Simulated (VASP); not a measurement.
# MgO in VASP: single point with PBE+D3(BJ)

Aim: the single point of MgO with PBE+D3(BJ).

Everything below comes from runs of VASP 6.6.1. Logs are shortened: lines on timing, memory, paths and dates and some standing lists are left out, and cuts for length are marked.

## 1. The cell of the first run

The cell holds a slab with vacuum, 2 atoms: a = 3.294 Å, b = 3.294 Å, c = 28.000 Å, α = 90.00°, β = 90.00°, γ = 120.00°.

## 2. Single point, PBE+D3(BJ)

INCAR reads:

```
SYSTEM = MgO
PREC = Accurate
ENCUT = 520
EDIFF = 1E-6
ISMEAR = 0
SIGMA = 0.1
LREAL = .False.
LASPH = .True.
NELM = 120
ALGO = Normal
ISIF = 2
LWAVE = .False.
LCHARG = .False.
LDIPOL = .True.
IDIPOL = 3
DIPOL = 0.5 0.5 0.500
GGA = PE
IVDW = 12
NBANDS = 11
GGA_COMPAT = .False.
NELMDL = -8
```

KPOINTS reads:

```
regular mesh
0
Gamma
  6 6 1
  0 0 0
```

POSCAR reads:

```
MgO
1.0
    3.2942178346      0.0000000000      0.0000000000
   -1.6471089173      2.8528763303      0.0000000000
    0.0000000000      0.0000000000     28.0000000000
Mg O
1 1
Direct
    0.3333333333      0.6666666667      0.4999997240
    0.6666666667      0.3333333333      0.5000002760
```

Potentials or basis: VASP PAW PBE potentials, release 64 (Mg, O).

Started as:

```sh
$ cat potpaw_PBE.64/Mg/POTCAR potpaw_PBE.64/O/POTCAR > POTCAR
$ mpirun -np 1 vasp_std > vasp.out
```

OUTCAR:

```text
SYSTEM = MgO
   PREC = Accurate
   ENCUT = 520
   EDIFF = 1E-6
   ISMEAR = 0
   LREAL = .False.
   LASPH = .True.
   NELM = 120
   ISIF = 2
   GGA = PE
   IVDW = 12
   NELMDL = -8
 IVDW          = 12

 ion  position               nearest neighbor table
   1  0.333  0.667  0.500-   2 1.90   2 1.90   2 1.90
   2  0.667  0.333  0.500-   1 1.90   1 1.90   1 1.90

  LATTYP: Found a hexagonal cell.
 ALAT       =     3.2942178346
 C/A-ratio  =     8.4997414882

  Lattice vectors:

 A1 = (   3.2942178346,   0.0000000000,   0.0000000000)
 A2 = (  -1.6471089173,   2.8528763303,   0.0000000000)
 A3 = (   0.0000000000,   0.0000000000,  28.0000000000)

Analysis of symmetry for initial positions (statically):
=====================================================================
 Subroutine PRICEL returns:
 Original cell was already a primitive cell.

 Routine SETGRP: Setting up the symmetry group for a
 hexagonal supercell.

 Subroutine GETGRP returns: Found 12 space group operations
 (whereof 12 operations were pure point group operations)
 out of a pool of 24 trial point group operations.

The static configuration has the point symmetry D_3h.

Analysis of symmetry for dynamics (positions and initial velocities):
=====================================================================
 Subroutine PRICEL returns:
 Original cell was already a primitive cell.

 Routine SETGRP: Setting up the symmetry group for a
 hexagonal supercell.

 Subroutine GETGRP returns: Found 12 space group operations
 (whereof 12 operations were pure point group operations)
 out of a pool of 24 trial point group operations.

The dynamic configuration has the point symmetry D_3h.

 Subroutine INISYM returns: Found 12 space group operations
 (whereof 12 operations are pure point group operations),
 and found     1 'primitive' translations

----------------------------------------------------------------------------------------

                                     Primitive cell

  volume of cell :     263.1439

  direct lattice vectors                    reciprocal lattice vectors
     3.294217835  0.000000000  0.000000000     0.303562196  0.175261716  0.000000000
    -1.647108917  2.852876330  0.000000000     0.000000000  0.350523431  0.000000000
     0.000000000  0.000000000 28.000000000     0.000000000  0.000000000  0.035714286

  length of vectors
     3.294217835  3.294217835 28.000000000     0.350523431  0.350523431  0.035714286

  position of ions in fractional coordinates (direct lattice)
     0.333333333  0.666666667  0.499999724
     0.666666667  0.333333333  0.500000276

  ion indices of the primitive-cell ions
   primitive index   ion index
                 1           1
                 2           2

----------------------------------------------------------------------------------------

 KPOINTS: regular mesh

Automatic generation of k-mesh.
 Grid dimensions read from file:
 generate k-points for:    6    6    1

 Generating k-lattice:

  Cartesian coordinates                     Fractional coordinates (reciprocal lattice)
     0.050593699  0.029210286  0.000000000     0.166666667 -0.000000000  0.000000000
     0.000000000  0.058420572  0.000000000     0.000000000  0.166666667  0.000000000
     0.000000000  0.000000000  0.035714286     0.000000000  0.000000000  1.000000000

  Length of vectors
     0.058420572  0.058420572  0.035714286

  Shift w.r.t. Gamma in fractional coordinates (k-lattice)
     0.000000000  0.000000000  0.000000000

 Subroutine IBZKPT returns following result:
 ===========================================

 Found      7 irreducible k-points:

 Following reciprocal coordinates:
            Coordinates               Weight
  0.000000  0.000000  0.000000      1.000000
  0.166667  0.000000  0.000000      6.000000
  0.333333  0.000000  0.000000      6.000000
  0.500000  0.000000  0.000000      3.000000
  0.166667  0.166667  0.000000      6.000000
  0.333333  0.166667  0.000000     12.000000
  0.333333  0.333333  0.000000      2.000000
   k-points           NKPTS =      7   k-points in BZ     NKDIM =      7   number of bands    NBANDS=     11
   number of dos      NEDOS =    301   number of ions     NIONS =      2
   total plane-waves  NPLWV = 164640
   dimension x,y,z NGX =    28 NGY =   28 NGZ =  210
   dimension x,y,z NGXF=    56 NGYF=   56 NGZF=  420
   ions per type =               1   1
   NGX,Y,Z   is equivalent  to a cutoff of  14.13, 14.13, 12.47 a.u.
   NGXF,Y,Z  is equivalent  to a cutoff of  28.26, 28.26, 24.94 a.u.
 SYSTEM =  MgO
   PREC   = accura    normal or accurate (medium, high low for compatibility)
   ISTART =      0    job   : 0-new  1-cont  2-samecut
   ICHARG =      2    charge: 1-file 2-atom 10-const
   ISPIN  =      1    spin polarized calculation?
   LNONCOLLINEAR =      F non collinear calculations
   LSORBIT =      F    spin-orbit coupling
   LASPH  =      T    aspherical Exc in radial PAW
   ENCUT  =  520.0 eV  38.22 Ry    6.18 a.u.   6.13  6.13 52.06*2*pi/ulx,y,z
   NELM   =    120;   NELMIN=  2; NELMDL= -8     # of ELM steps
   EDIFF  = 0.1E-05   stopping-criterion for ELM
   LREAL  =      F    real-space projection
   EDIFFG = 0.1E-04   stopping-criterion for IOM
   NSW    =      0    number of steps for IOM
   IBRION =     -1    ionic relax: 0-MD 1-quasi-New 2-CG
   NFREE  =      0    steps in history (QN), initial steepest desc. (CG)
   ISIF   =      2    stress and relaxation
   ISYM   =      2    0-nonsym 1-usesym 2-fastsym
   POTIM  = 0.5000    time-step for ionic-motion
   TEBEG  =    0.0;   TEEND  =   0.0 temperature during run
   PSTRESS=    0.0 pullay stress
   NELECT =       8.0000    total number of electrons
   NUPDOWN=      -1.0000    fix difference up-down
   EMIN   =  10.00;   EMAX   =-10.00  energy-range for DOS
   EFERMI =   0.00;   METHOD = LEGACY
   ISMEAR =     0;   SIGMA  =   0.10  broadening in eV -4-tet -1-fermi 0-gaus
   EFERMI_NEDOS =   21; number of points for ismear=-14 and -15
   IALGO  =     38    algorithm
   IMIX   =      4    mixing-type and parameters
     AMIX     =   0.40;   BMIX     =  1.00
     AMIX_MAG =   1.60;   BMIX_MAG =  1.00
  volume/ion in A,a.u.               =     131.57       887.89
  Fermi-wavevector in a.u.,A,eV,Ry     =   0.510945  0.965545  3.551995  0.261064
  Thomas-Fermi vector in A             =   1.524196
   LORBIT       =      0    0 simple, 1 ext, 2 COOP (PROOUT), +10 PAW based schemes
   GGA     = PE    functional components
   LHFCALC =     F    Hartree Fock is set to
   AEXX    =    0.0000 exact exchange contribution
   IVDW    =    12    specifies the selected vdW correction
   LEPSILON=     F    determine dielectric tensor
   LRPA    =     F    only Hartree local field effects (RPA)
 non-spin polarized calculation
 Gauss-broadening in eV      SIGMA  =   0.10
  energy-cutoff  :      520.00
  volume of cell :      263.14
 maximum number of plane-waves:      7134
 NGX is ok and might be reduce to    28
   NGX = 13   NGY = 13   NGZ =105

 dipolmoment           0.000000      0.000000      0.000000 electrons x Angstroem

 number of electron       7.9999996 magnetization

 dipolmoment           0.000000      0.000000     -0.000026 electrons x Angstroem

 Free energy of the ion-electron system (eV)
  ---------------------------------------------------
  ext. energy  EPLUGINS =         0.00000000
  ---------------------------------------------------
  free energy    TOTEN  =       -10.98153769 eV

  energy without entropy =      -10.98153769  energy(sigma->0) =      -10.98153769

 E-fermi :  -4.4340     XC(G=0):  -1.3541

 val. band max:       -4.9531847992   @ k =   0.3333   0.3333   0.0000
 cond. band min:      -1.5682960330   @ k =   0.0000   0.0000   0.0000
 fundamental gap:      3.3848887662
 Fermi energy:        -4.4340408228

 k-point     1 :       0.0000    0.0000    0.0000
  band No.  band energies     occupation
      1     -20.3011      2.00000
      2      -5.9103      2.00000
      3      -5.2799      2.00000
      4      -5.2799      2.00000
      5      -1.5683      0.00000
      6       0.0674      0.00000
      7       0.5773      0.00000
      8       0.9214      0.00000
      9       0.9653      0.00000
     10       1.8030      0.00000
     11       1.8575      0.00000

 k-point     2 :       0.1667    0.0000    0.0000
  band No.  band energies     occupation
      1     -20.2017      2.00000
      2      -5.9227      2.00000
      3      -5.7172      2.00000
      4      -5.3388      2.00000
      5      -0.8075      0.00000
      6       0.4697      0.00000
      7       1.0977      0.00000
      8       1.4105      0.00000
      9       1.5113      0.00000
     10       2.2611      0.00000
     11       2.4118      0.00000

 k-point     3 :       0.3333    0.0000    0.0000
  band No.  band energies     occupation
      1     -19.9956      2.00000
      2      -6.8768      2.00000
      3      -5.4524      2.00000
      4      -5.2933      2.00000
      5       0.8693      0.00000
      6       1.5591      0.00000
      7       2.6417      0.00000
      8       2.8774      0.00000
      9       3.0695      0.00000
     10       3.6224      0.00000
     11       3.9641      0.00000

 k-point     4 :       0.5000    0.0000    0.0000
  band No.  band energies     occupation
      1     -19.8885      2.00000
      2      -7.2719      2.00000
      3      -5.5073      2.00000
      4      -5.0584      2.00000
      5       2.5953      0.00000
      6       2.8409      0.00000
      7       3.3819      0.00000
      8       4.4400      0.00000
      9       5.1581      0.00000
     10       5.2053      0.00000
     11       5.3413      0.00000

 k-point     5 :       0.1667    0.1667    0.0000
  band No.  band energies     occupation
      1     -20.0485      2.00000
      2      -6.5655      2.00000
      3      -5.5517      2.00000
      4      -5.4062      2.00000
      5       0.3806      0.00000
      6       1.2235      0.00000
      7       2.1297      0.00000
      8       2.3905      0.00000
      9       2.5652      0.00000
     10       3.1772      0.00000
     11       3.4729      0.00000

 k-point     6 :       0.3333    0.1667    0.0000
  band No.  band energies     occupation
      1     -19.8901      2.00000
      2      -7.0221      2.00000
      3      -5.8481      2.00000
      4      -5.0663      2.00000
      5       2.3386      0.00000
      6       2.5164      0.00000
      7       4.1763      0.00000
      8       4.3284      0.00000
      9       4.5191      0.00000
     10       4.6527      0.00000
     11       4.8997      0.00000

 k-point     7 :       0.3333    0.3333    0.0000
  band No.  band energies     occupation
      1     -19.8377      2.00000
      2      -6.6347      2.00000
      3      -6.5436      2.00000
      4      -4.9532      2.00000
      5       3.7125      0.00000
      6       4.0706      0.00000
      7       4.2209      0.00000
      8       4.5087      0.00000
      9       5.4636      0.00000
     10       6.1267      0.00000
     11       6.6811      0.00000

------------------------ aborting loop because EDIFF is reached ----------------------------------------

 vacuum level on the upper side and lower side of the slab       (xc-potential included)        -0.011        -0.010

 Edisp (eV)   -0.16044

 E8    (eV) :    -0.0669

  FORCE on cell =-STRESS in cart. coord.  units (eV):
  Direction    XX          YY          ZZ          XY          YZ          ZX
  --------------------------------------------------------------------------------------
  -------------------------------------------------------------------------------------
  Total      -0.03314    -0.03314    -0.02219     0.00000    -0.00000     0.00000
  in kB      -0.20177    -0.20177    -0.13511     0.00000    -0.00000     0.00000
  external pressure =       -0.18 kB  Pullay stress =        0.00 kB

 VOLUME and BASIS-vectors are now :
 -----------------------------------------------------------------------------
  energy-cutoff  :      520.00
  volume of cell :      263.14
      direct lattice vectors                 reciprocal lattice vectors
     3.294217835  0.000000000  0.000000000     0.303562196  0.175261716  0.000000000
    -1.647108917  2.852876330  0.000000000     0.000000000  0.350523431  0.000000000
     0.000000000  0.000000000 28.000000000     0.000000000  0.000000000  0.035714286

 POSITION                                       TOTAL-FORCE (eV/Angst)
 -----------------------------------------------------------------------------------
     -0.00000      1.90192     13.99999        -0.000000     -0.000000      0.000000
      1.64711      0.95096     14.00001         0.000000      0.000000      0.000000
 -----------------------------------------------------------------------------------
    total drift:                                0.000000     -0.000000     -0.011098

  FREE ENERGIE OF THE ION-ELECTRON SYSTEM (eV)
  ---------------------------------------------------
  free  energy   TOTEN  =       -11.1419772119 eV

  energy  without entropy=      -11.1419772119  energy(sigma->0) =      -11.14197721

 vacuum level on the upper side and lower side of the slab         0.576         0.576
```

It took 94 s on 1 thread of Intel Xeon 8259CL, shared host; peak memory 0.41 GiB.

What came out:

```
Free energy                : -11.1420 eV
Band gap on the k mesh     : 3.38 eV, indirect (least direct gap 3.71 eV)
Dispersion energy per atom : -0.080 eV
```
